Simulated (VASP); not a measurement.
# C: single point with PBEsol

C:

```
C
1.0
     1.24031    0.71609    3.34701
    -1.24031    0.71609    3.34701
     0.00000   -1.43218    3.34701
C
2
Direct
  0.16400 0.16400 0.16400
  0.83600 0.83600 0.83600
```

This cell differs from its parent crystal: equal xx and yy strain of +1 %.

```json
{
 "Program": "VASP 6.6.1",
 "Task": "single point",
 "Functional": "PBEsol",
 "Potentials or basis": "VASP PAW PBE potentials, release 64 (C)",
 "Cutoff": "520 eV",
 "k mesh": "17 × 17 × 17",
 "Occupations": "fermi-dirac, width 0.03 eV",
 "Spin": "no spin polarisation",
 "Dipole correction": "no",
 "Further INCAR settings": "ALGO = Normal; EDIFF = 1e-06; NBANDS = 11"
}
```

The pressure is -6.3 GPa. The largest force is 0.871 eV/Å.

Forces in eV/Å, atoms in the order of the input:
```
C    0.000  0.000  0.871
C    0.000  0.000 -0.871
```

Stress tensor (GPa, compression positive):
```
-9.84  0.00  0.00
 0.00 -9.84  0.00
 0.00  0.00  0.87
```

Run time: 66 s on 1 thread of AMD EPYC 9R45 96-Core Processor (Zen 5), on a shared host, peak memory 0.17 GiB.

Caveat: the cell differs from its parent crystal (equal xx and yy strain of +1 %); the stress differs along the axes, from -10 to 1 GPa; this functional lacks dispersion, which binds layers or chains, so the pressure and a relaxed spacing across them are unreliable; the PAW data sets were made with another functional, which shifts forces and pressure a little.
